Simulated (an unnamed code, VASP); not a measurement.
Lu: VASP beside the unnamed code

```
Lu
1.0
     3.17004    0.00000    0.00000
     0.00000    3.17004    0.00000
     0.00000    0.00000    3.17004
Lu
1
Direct
  0.00000 0.00000 0.00000
```

Alike in both runs: task relaxation of cell and atoms; functional r2SCAN; k mesh 10 × 10 × 10; occupations fermi-dirac, width 0.1 eV; no spin polarisation.

|  | VASP | unnamed code |
| --- | --- | --- |
| version | VASP 6.6.1 | unnamed code |
| potentials or method | VASP PAW PBE potentials, release 64 (Lu) | plane waves (500 eV) with PAW, scalar-relativistic |
| plane-wave cutoff (eV) | 600 | 500 |
| valence electrons in the cell | 25 | 25 |

|  | VASP | unnamed code | unnamed code less VASP |
| --- | --- | --- | --- |
| relaxed volume (Å³/atom) | 32.22 | 32.00 | -0.222 |
| relaxed length of the cell vector where the two differ most in proportion (Å) | 3.182 | 3.175 | -0.0073 |

VASP's potentials were made for PBE, not for r2SCAN.

Neither program's run includes spin-orbit coupling.

Run times:

- unnamed code: 19 s of wall time on 1 thread of an Intel Xeon Platinum 8259CL (Skylake/Cascade Lake), started by `dft run input.yaml --threads 1 --pin off --max-ram 3584MiB --backend cpu --events-out ev --progress --plain --runs-dir out`.

Each run was timed once on a host shared with other jobs, which can slow it. The unnamed code's time covers its whole relaxation, of 3 steps. The unnamed code was a development build. These times show the scale of the cost.
